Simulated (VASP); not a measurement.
**ZnSnO2: relaxation of cell and atoms with PBE**

Crystal: ZnSnO2.

```
Zn Sn O
1.0
     4.06421    0.00000    0.00000
     0.00000    4.06421    0.00000
     0.00000    0.00000    3.44428
Zn Sn O
1 1 2
Direct
  0.00000 0.00000 0.00000
  0.50000 0.50000 0.50000
  0.50000 0.00000 0.00000
  0.00000 0.50000 0.00000
```

```yaml
Program: VASP 6.6.1
Task: relaxation of cell and atoms
Functional: PBE
Potentials_or_basis: VASP PAW PBE potentials, release 64 (Zn, Sn_d, O)
Cutoff: 600 eV
k_mesh: 12 × 12 × 14
Occupations: gaussian, width 0.1 eV
Spin: no spin polarisation
Dipole_correction: no
Further_INCAR_settings: ALGO = Normal; EDIFF = 1e-06; IBRION = 2; EDIFFG = -0.01; NSW = 100; ISIF = 3
```

```
Relaxed volume                        : 14.27 Å³/atom
Relaxed cell                          : a = 4.067 Å, b = 4.067 Å, c = 3.450 Å, α = 90.00°, β = 90.00°, γ = 90.00°
Space group after relaxing (to 0.1 Å) : P4/mmm (No. 123)
Energy gained by relaxing             : 0.0 meV/atom
Ionic steps                           : 4
Pressure after relaxing               : 0.0 GPa
Band gap on the k mesh                : zero (bands 19 and 20 overlap by 0.05 eV)
```

Stress tensor (GPa, compression positive):
```
-0.09  0.00  0.00
 0.00 -0.09  0.00
 0.00  0.00  0.11
```

The path:
```tsv
step	energy change (eV)	largest force (eV/Å)	pressure (GPa)	volume (Å³)
1	0.0000	0.0000	0.22	56.89
2	-0.0002	0.0000	0.04	57.05
3	-0.0002	0.0000	-0.08	57.09
4	-0.0002	0.0000	-0.03	57.07
```

Final structure:
```cif
data_structure
_symmetry_space_group_name_H-M 'P 1'
_symmetry_Int_Tables_number 1
_cell_length_a 4.0674
_cell_length_b 4.0674
_cell_length_c 3.4498
_cell_angle_alpha 90.000
_cell_angle_beta 90.000
_cell_angle_gamma 90.000
_cell_volume 57.07
loop_
_atom_site_label
_atom_site_type_symbol
_atom_site_fract_x
_atom_site_fract_y
_atom_site_fract_z
_atom_site_occupancy
Zn1 Zn 0.00000 0.00000 0.00000 1
Sn1 Sn 0.50000 0.50000 0.50000 1
O1 O 0.50000 0.00000 0.00000 1
O2 O 0.00000 0.50000 0.00000 1
```

Levels at points of the mesh, in eV from the Fermi level:
| k point | band 16 | band 17 | band 18 | band 19 | band 20 | band 21 | band 22 | band 23 |
| --- | --- | --- | --- | --- | --- | --- | --- | --- |
| (0.00, 0.00, 0.00) | -3.98 | -2.84 | -2.84 | -2.51 | -0.01 | 4.62 | 4.62 | 7.16 |
| (0.50, 0.00, 0.00) | -3.63 | -3.00 | -2.87 | -1.04 | 0.72 | 4.83 | 5.00 | 6.22 |
| (0.50, 0.50, 0.00) | -2.56 | -1.85 | -0.90 | 0.04 | 0.56 | 0.56 | 3.64 | 5.07 |
| (0.00, 0.00, 0.50) | -3.36 | -2.46 | -2.46 | 0.00 | 0.40 | 2.42 | 2.42 | 2.60 |
| (0.50, 0.00, 0.50) | -4.51 | -3.81 | -2.87 | -1.10 | 1.42 | 3.12 | 3.30 | 5.28 |
| (0.50, 0.50, 0.50) | -4.41 | -4.41 | -1.85 | -0.86 | 0.23 | 4.31 | 4.31 | 4.92 |

It took 13 min on 1 thread of Oxide Virtual Turin-like Processor (shared host), peak memory 0.45 GiB.

Caveat: semilocal functionals underestimate gaps, so a narrow gap can read as zero; spin-orbit coupling is left out, which moves the levels of the heavy elements.
